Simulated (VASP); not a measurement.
Wanted: the native input for a VASP 6.6.1 run.

```
Task                   : single point
Functional             : PBE
Potentials or basis    : VASP PAW PBE potentials, release 64 (Sr_sv, Rh_pv)
Cutoff                 : 520 eV
k mesh                 : 4 × 4 × 4
Occupations            : gaussian, width 0.1 eV
Spin                   : no spin polarisation
Dipole correction      : no
Further INCAR settings : ALGO = Normal; EDIFF = 1e-07; NBANDS = 36
```

The structure of SrRh3 lies in POSCAR:

```
SrRh3
1.0
    0.0000000000      3.4302287400      3.4302287400
    3.4302287400      0.0000000000      3.4302287400
    3.4302287400      3.4302287400      0.0000000000
Sr Rh
1 3
Direct
    0.5000000000      0.5000000000      0.5000000000
    0.0000000000      0.0000000000      0.0000000000
    0.2500000000      0.2500000000      0.2500000000
    0.7500000000      0.7500000000      0.7500000000
```

The cell was generated, and may not be a known phase.

The input as run:

INCAR

```
SYSTEM = SrRh3
PREC     = Accurate       ! precision mode
ENCUT    = 520            ! plane-wave cutoff, eV
EDIFF    = 1E-7           ! SCF threshold, eV
ISMEAR   = 0              ! smearing method
SIGMA    = 0.1            ! smearing width, eV
LREAL    = .False.        ! projectors in reciprocal space
LASPH    = .True.         ! aspherical terms in the spheres
NELM     = 100            ! most SCF steps
ALGO     = Normal         ! electronic algorithm
ISIF     = 2              ! what is computed and relaxed
LWAVE    = .False.        ! write WAVECAR
LCHARG   = .False.        ! write CHGCAR
GGA      = PE             ! functional
NBANDS   = 36             ! bands
```

KPOINTS

```
Automatic mesh
0
Gamma
  4 4 4
  0 0 0
```

Potentials or basis: VASP PAW PBE potentials, release 64 (Sr_sv, Rh_pv).

Command:

```sh
$ cat potpaw_PBE.64/Sr_sv/POTCAR potpaw_PBE.64/Rh_pv/POTCAR > POTCAR
$ mpirun -np 1 vasp_std > vasp.out
```

Results of the run:

| Property | Result |
| --- | --- |
| Pressure | -9.6 GPa |
| Band gap on the k mesh | zero (an odd number of electrons rules out a gap without spin polarisation) |

Caveat: the k points lie up to 0.40 Å⁻¹ apart, too coarse for converged energies and pressures of a metal.

Wall time 14 s on 1 thread of Intel(R) Xeon(R) 6975P-C (Granite Rapids), with other jobs on the host, peak memory 0.2 GiB.
